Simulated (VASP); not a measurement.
Write the native input for VASP 6.6.1 that does the following.

| Property | Result |
| --- | --- |
| Task | single point |
| Functional | LDA |
| Potentials or basis | VASP PAW LDA potentials, release 64 (Si, O) |
| Cutoff | 520 eV |
| k mesh | 6 × 6 × 4 |
| Occupations | gaussian, width 0.02 eV |
| Spin | no spin polarisation |
| Dipole correction | no |
| Further INCAR settings | ALGO = Normal; EDIFF = 1e-07; NBANDS = 44 |

The structure of SiO2 lies in POSCAR:

```
SiO2
1.0
    5.0902295540      0.0000000000      0.0000000000
   -2.5451147770      4.3268345807      0.0000000000
    0.0000000000      0.0000000000      8.5074176334
Si O
4 8
Direct
    0.6666666667      0.3333333333      0.9370471006
    0.6666666667      0.3333333333      0.5629528994
    0.3333333333      0.6666666667      0.0629528994
    0.3333333333      0.6666666667      0.4370471006
    0.0000000000      0.4120634518      0.0000000000
    0.4120634518      0.4120634518      0.5000000000
    0.5879365482      0.0000000000      0.5000000000
    0.5879365482      0.5879365482      0.0000000000
    0.0000000000      0.5879365482      0.5000000000
    0.6666666667      0.3333333333      0.7500000000
    0.3333333333      0.6666666667      0.2500000000
    0.4120634518      0.0000000000      0.0000000000
```

This cell differs from its parent crystal: uniaxial strain along a: +1.5 %.

The input as run:

INCAR

```
  PREC = Accurate
  ENCUT = 520
  EDIFF = 1E-7
  ISMEAR = 0
  SIGMA = 0.02
  LREAL = False
  LASPH = True
  NELM = 60
  ALGO = Normal
  ISIF = 2
  LWAVE = False
  LCHARG = False
  NBANDS = 44
```

KPOINTS

```
regular mesh
0
Gamma
  6 6 4
```

Potentials or basis: VASP PAW LDA potentials, release 64 (Si, O).

Run with:

```bash
$ cat potpaw_LDA.64/Si/POTCAR potpaw_LDA.64/O/POTCAR > POTCAR
$ mpirun -np 1 vasp_std > vasp.out
```

Results of the run:

```yaml
Pressure: -0.6 GPa
Largest_force: 0.646 eV/Å
Band_gap_on_the_k_mesh: 5.38 eV (least direct gap 5.43 eV)
```

Caveat: the cell differs from its parent crystal (uniaxial strain along a: +1.5 %).

It took 6.3 min on 1 thread of AMD EPYC 7R43 64-Core Processor (Zen 3), with other jobs on the host, peak memory 0.35 GiB.
